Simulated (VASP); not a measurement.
# AcSe (Pm-3m) in VASP: notebook

AcSe is run at these levels: PBE; tasks: single point.

Everything below comes from runs of VASP 6.6.1. Logs are shortened: lines on timing, memory, paths and dates and some standing lists are left out, and cuts for length are marked.

## 1. The cell of the first run

Symmetry: Pm-3m, No. 221, cubic system. The conventional cell has a = 3.891 Å, b = 3.891 Å, c = 3.891 Å, α = 90.00°, β = 90.00°, γ = 90.00°. Within 4.4 Å of Ac (site symmetry m-3m) lie 8 Se at 3.37 Å and 6 Ac at 3.89 Å. Se (site symmetry m-3m) has 8 Ac at 3.37 Å and 6 Se at 3.89 Å within 4.4 Å.

## 2. Single point, PBE

INCAR

```
SYSTEM = AcSe
PREC = Accurate
ENCUT = 520
EDIFF = 1E-6
ISMEAR = 0
SIGMA = 0.1
LREAL = .FALSE.
LASPH = .TRUE.
NELM = 100
ALGO = Fast
ISIF = 2
LWAVE = .FALSE.
LCHARG = .FALSE.
GGA = PE
NBANDS = 16
```

KPOINTS

```
regular mesh
0
G
  6 6 6
  0 0 0
```

POSCAR

```
AcSe
1.0
    3.8905612689      0.0000000000      0.0000000000
    0.0000000000      3.8905612689      0.0000000000
    0.0000000000      0.0000000000      3.8905612689
Ac Se
1 1
Direct
    0.0000000000      0.0000000000      0.0000000000
    0.5000000000      0.5000000000      0.5000000000
```

Potentials or basis: VASP PAW PBE potentials, release 64 (Ac, Se).

The run is started by

```
cat potpaw_PBE.64/Ac/POTCAR potpaw_PBE.64/Se/POTCAR > POTCAR
mpirun -np 1 vasp_std > vasp.out
```

OUTCAR:

```text
SYSTEM = AcSe
   PREC = Accurate
   ENCUT = 520
   EDIFF = 1E-6
   ISMEAR = 0
   LREAL = .FALSE.
   LASPH = .TRUE.
   NELM = 100
   ISIF = 2
   GGA = PE

 ion  position               nearest neighbor table
   1  0.000  0.000  0.000-
   2  0.500  0.500  0.500-

  LATTYP: Found a simple cubic cell.
 ALAT       =     3.8905612689

  Lattice vectors:

 A1 = (   3.8905612689,   0.0000000000,   0.0000000000)
 A2 = (   0.0000000000,   3.8905612689,   0.0000000000)
 A3 = (   0.0000000000,   0.0000000000,   3.8905612689)

Analysis of symmetry for initial positions (statically):
=====================================================================
 Subroutine PRICEL returns:
 Original cell was already a primitive cell.

 Routine SETGRP: Setting up the symmetry group for a
 simple cubic supercell.

 Subroutine GETGRP returns: Found 48 space group operations
 (whereof 48 operations were pure point group operations)
 out of a pool of 48 trial point group operations.

The static configuration has the point symmetry O_h .

Analysis of symmetry for dynamics (positions and initial velocities):
=====================================================================
 Subroutine PRICEL returns:
 Original cell was already a primitive cell.

 Routine SETGRP: Setting up the symmetry group for a
 simple cubic supercell.

 Subroutine GETGRP returns: Found 48 space group operations
 (whereof 48 operations were pure point group operations)
 out of a pool of 48 trial point group operations.

The dynamic configuration has the point symmetry O_h .

 Subroutine INISYM returns: Found 48 space group operations
 (whereof 48 operations are pure point group operations),
 and found     1 'primitive' translations

----------------------------------------------------------------------------------------

                                     Primitive cell

  volume of cell :      58.8894

  direct lattice vectors                    reciprocal lattice vectors
     3.890561269  0.000000000  0.000000000     0.257032323  0.000000000  0.000000000
     0.000000000  3.890561269  0.000000000     0.000000000  0.257032323  0.000000000
     0.000000000  0.000000000  3.890561269     0.000000000  0.000000000  0.257032323

  length of vectors
     3.890561269  3.890561269  3.890561269     0.257032323  0.257032323  0.257032323

  position of ions in fractional coordinates (direct lattice)
[... 72 lines left out ...]
   ENCUT  =  520.0 eV  38.22 Ry    6.18 a.u.   7.23  7.23  7.23*2*pi/ulx,y,z
   NELM   =    100;   NELMIN=  2; NELMDL= -5     # of ELM steps
   EDIFF  = 0.1E-05   stopping-criterion for ELM
   LREAL  =      F    real-space projection
   EDIFFG = 0.1E-04   stopping-criterion for IOM
   NSW    =      0    number of steps for IOM
   IBRION =     -1    ionic relax: 0-MD 1-quasi-New 2-CG
   NFREE  =      0    steps in history (QN), initial steepest desc. (CG)
   ISIF   =      2    stress and relaxation
   ISYM   =      2    0-nonsym 1-usesym 2-fastsym
   POTIM  = 0.5000    time-step for ionic-motion
   TEBEG  =    0.0;   TEEND  =   0.0 temperature during run
   PSTRESS=    0.0 pullay stress
   NELECT =      17.0000    total number of electrons
   NUPDOWN=      -1.0000    fix difference up-down
   EMIN   =  10.00;   EMAX   =-10.00  energy-range for DOS
   EFERMI =   0.00;   METHOD = LEGACY
   ISMEAR =     0;   SIGMA  =   0.10  broadening in eV -4-tet -1-fermi 0-gaus
   EFERMI_NEDOS =   21; number of points for ismear=-14 and -15
   IALGO  =     68    algorithm
   IMIX   =      4    mixing-type and parameters
     AMIX     =   0.40;   BMIX     =  1.00
     AMIX_MAG =   1.60;   BMIX_MAG =  1.00
  volume/ion in A,a.u.               =      29.44       198.70
  Fermi-wavevector in a.u.,A,eV,Ry     =   1.081963  2.044613 15.927563  1.170643
  Thomas-Fermi vector in A             =   2.217992
   LORBIT       =      0    0 simple, 1 ext, 2 COOP (PROOUT), +10 PAW based schemes
   GGA     = PE    functional components
   LHFCALC =     F    Hartree Fock is set to
   AEXX    =    0.0000 exact exchange contribution
   IVDW    =     0    specifies the selected vdW correction
   LEPSILON=     F    determine dielectric tensor
   LRPA    =     F    only Hartree local field effects (RPA)
 non-spin polarized calculation
 RMM-DIIS sequential band-by-band and
 Gauss-broadening in eV      SIGMA  =   0.10
  energy-cutoff  :      520.00
  volume of cell :       58.89
 maximum number of plane-waves:      1622
 NGX is ok and might be reduce to    30
   NGX = 15   NGY = 15   NGZ = 15

 number of electron      17.0000001 magnetization

 Free energy of the ion-electron system (eV)
  ---------------------------------------------------
  ext. energy  EPLUGINS =         0.00000000
  ---------------------------------------------------
  free energy    TOTEN  =       -10.78946941 eV

  energy without entropy =      -10.78337531  energy(sigma->0) =      -10.78642236

 E-fermi :   7.4620     XC(G=0): -10.1317

 val. band max:        7.3361176427   @ k =   0.5000   0.1667   0.0000
 cond. band min:       7.5197809696   @ k =   0.0000   0.0000   0.0000
 fundamental gap:      0.1836633269
 Fermi energy:         7.4620221805

 k-point     1 :       0.0000    0.0000    0.0000
  band No.  band energies     occupation
      1     -28.5878      2.00000
      2      -8.0173      2.00000
      3      -8.0173      2.00000
      4      -8.0173      2.00000
      5      -6.6138      2.00000
      6       5.0070      2.00000
[... 357 lines left out ...]
      3      -8.6427      2.00000
      4      -8.6427      2.00000
      5      -5.6833      2.00000
      6       2.0547      2.00000
[... 8 lines left out ...]
     15      12.5998      0.00000
     16      13.1307      0.00000

------------------------ aborting loop because EDIFF is reached ----------------------------------------

  FORCE on cell =-STRESS in cart. coord.  units (eV):
  Direction    XX          YY          ZZ          XY          YZ          ZX
  --------------------------------------------------------------------------------------
  -------------------------------------------------------------------------------------
  Total       -0.6082952     -0.6082952     -0.6082952     -0.0000000      0.0000000      0.0000000
  in kB      -16.5496257    -16.5496257    -16.5496257     -0.0000000      0.0000000      0.0000000
  external PRESSURE =     -16.5496257 kB  Pullay stress =       0.0000000 kB

 VOLUME and BASIS-vectors are now :
 -----------------------------------------------------------------------------
  energy-cutoff  :      520.00
  volume of cell :       58.89
      direct lattice vectors                 reciprocal lattice vectors
     3.890561269  0.000000000  0.000000000     0.257032323  0.000000000  0.000000000
     0.000000000  3.890561269  0.000000000     0.000000000  0.257032323  0.000000000
     0.000000000  0.000000000  3.890561269     0.000000000  0.000000000  0.257032323

 POSITION                                       TOTAL-FORCE (eV/Angst)
 -----------------------------------------------------------------------------------
      0.00000      0.00000      0.00000         0.000000      0.000000      0.000000
      1.94528      1.94528      1.94528         0.000000      0.000000      0.000000
 -----------------------------------------------------------------------------------
    total drift:                               -0.000000     -0.000000     -0.000000

  FREE ENERGIE OF THE ION-ELECTRON SYSTEM (eV)
  ---------------------------------------------------
  free  energy   TOTEN  =       -10.7894694082 eV

  energy  without entropy=      -10.7833753145  energy(sigma->0) =      -10.78642236
```

OSZICAR:

```text
N       E                     dE             d eps       ncg     rms          rms(c)
DAV:   1     0.129263299703E+03    0.12926E+03   -0.64389E+03   640   0.937E+02
DAV:   2     0.324429834033E+01   -0.12602E+03   -0.12037E+03   664   0.224E+02
DAV:   3    -0.101954090665E+02   -0.13440E+02   -0.12892E+02  1016   0.733E+01
DAV:   4    -0.108754523586E+02   -0.68004E+00   -0.67813E+00  1032   0.163E+01
DAV:   5    -0.108880048393E+02   -0.12552E-01   -0.12524E-01   960   0.183E+00    0.104E+01
RMM:   6    -0.107963563443E+02    0.91648E-01   -0.16873E-01   838   0.195E+00    0.668E+00
RMM:   7    -0.107954969895E+02    0.85935E-03   -0.23129E-01   923   0.230E+00    0.915E-01
RMM:   8    -0.107887720247E+02    0.67250E-02   -0.36892E-02   867   0.116E+00    0.142E-01
RMM:   9    -0.107891941919E+02   -0.42217E-03   -0.61646E-03  1035   0.538E-01    0.803E-02
RMM:  10    -0.107893757809E+02   -0.18159E-03   -0.20775E-03  1022   0.200E-01    0.764E-02
RMM:  11    -0.107894269458E+02   -0.51165E-04   -0.95708E-04  1054   0.130E-01    0.301E-02
RMM:  12    -0.107894439883E+02   -0.17043E-04   -0.29424E-04  1028   0.674E-02    0.285E-02
RMM:  13    -0.107894527516E+02   -0.87633E-05   -0.13818E-04  1051   0.456E-02    0.509E-03
RMM:  14    -0.107894614718E+02   -0.87202E-05   -0.75721E-05   948   0.299E-02    0.489E-03
RMM:  15    -0.107894663060E+02   -0.48342E-05   -0.38042E-05   870   0.207E-02    0.913E-03
RMM:  16    -0.107894680689E+02   -0.17629E-05   -0.21285E-05   813   0.159E-02    0.837E-03
RMM:  17    -0.107894687584E+02   -0.68949E-06   -0.11069E-05   751   0.131E-02    0.463E-03
RMM:  18    -0.107894694082E+02   -0.64980E-06   -0.65265E-06   713   0.113E-02
   1 F= -.10789469E+02 E0= -.10786422E+02  d E =-.609409E-02
```

Wall time 15 s (1 thread of Intel Xeon 6975P-C (Granite Rapids), shared host); peak memory 0.18 GiB.

Results:

| Item | Value |
| --- | --- |
| Free energy | -10.7895 eV |
| Pressure | -1.7 GPa |
| Band gap on the k mesh | zero (an odd number of electrons rules out a gap without spin polarisation) |

Levels at points of the mesh, in eV from the Fermi level:
```csv
k point,band 5,band 6,band 7,band 8,band 9,band 10,band 11,band 12,band 13,band 14
"(0.00, 0.00, 0.00)",-14.08,-2.46,-2.46,-2.46,-1.44,-1.44,0.06,4.00,4.00,4.00
"(0.50, 0.00, 0.00)",-12.82,-5.92,-3.11,-3.11,-0.45,1.91,3.42,3.75,3.79,3.79
"(0.50, 0.50, 0.00)",-13.53,-3.88,-3.88,-2.39,-1.12,0.74,1.69,1.69,3.68,3.68
"(0.50, 0.50, 0.50)",-13.15,-5.41,-5.41,-5.41,3.73,3.73,3.73,4.81,5.13,5.14
```

Caveat: spin-orbit coupling is left out, which moves the levels of the heavy elements; an odd number of electrons without spin polarisation forces a metal; a magnetic or distorted state may lie lower.

## 3. Single point, PBE

This run uses another cell than the first one, of 28.56 Å³/atom.

INCAR

```
PREC = Accurate
ENCUT = 520
EDIFF = 1E-6
ISMEAR = 0
SIGMA = 0.1
LREAL = F
LASPH = T
NELM = 60
ALGO = Normal
ISIF = 2
LWAVE = F
LCHARG = F
GGA = PE
NBANDS = 16
```

KPOINTS

```
regular mesh
0
Gamma
  12 12 12
```

POSCAR

```
AcSe
1.0
    3.8514212382      0.0000000000      0.0000000000
    0.0000000000      3.8514212382      0.0000000000
    0.0000000000      0.0000000000      3.8514212382
Ac Se
1 1
Direct
    0.0000000000      0.0000000000      0.0000000000
    0.5000000000      0.5000000000      0.5000000000
```

Potentials or basis: VASP PAW PBE potentials, release 64 (Ac, Se).

The run is started by

```
cat potpaw_PBE.64/Ac/POTCAR potpaw_PBE.64/Se/POTCAR > POTCAR
mpirun -np 1 vasp_std > vasp.out
```

Run time: 33 s. Hardware: 1 thread of Intel Xeon 6975P-C (Granite Rapids), shared host; peak memory 0.25 GiB.

The run converged. Its results:

| Item | Value |
| --- | --- |
| Free energy | -10.8235 eV |
| Pressure | -0.2 GPa |
| Band gap on the k mesh | zero (an odd number of electrons rules out a gap without spin polarisation) |

Levels at points of the mesh, in eV from the Fermi level:
```
           k point  band 5  band 6  band 7  band 8  band 9  band 10  band 11  band 12  band 13  band 14
(0.00, 0.00, 0.00)  -14.12   -2.40   -2.40   -2.40   -1.46    -1.46     0.32     4.10     4.10     4.10
(0.50, 0.00, 0.00)  -12.72   -5.98   -3.11   -3.11   -0.42     1.91     3.54     3.89     3.89     3.98
(0.50, 0.50, 0.00)  -13.55   -3.85   -3.85   -2.36   -1.08     0.84     1.76     1.76     3.79     3.79
(0.50, 0.50, 0.50)  -13.13   -5.50   -5.50   -5.50    3.89     3.89     3.89     4.98     5.29     5.29
```

Caveat: spin-orbit coupling is left out, which moves the levels of the heavy elements; an odd number of electrons without spin polarisation forces a metal; a magnetic or distorted state may lie lower.

The gap in the log of VASP goes by the Fermi energy; the results here count the filled bands.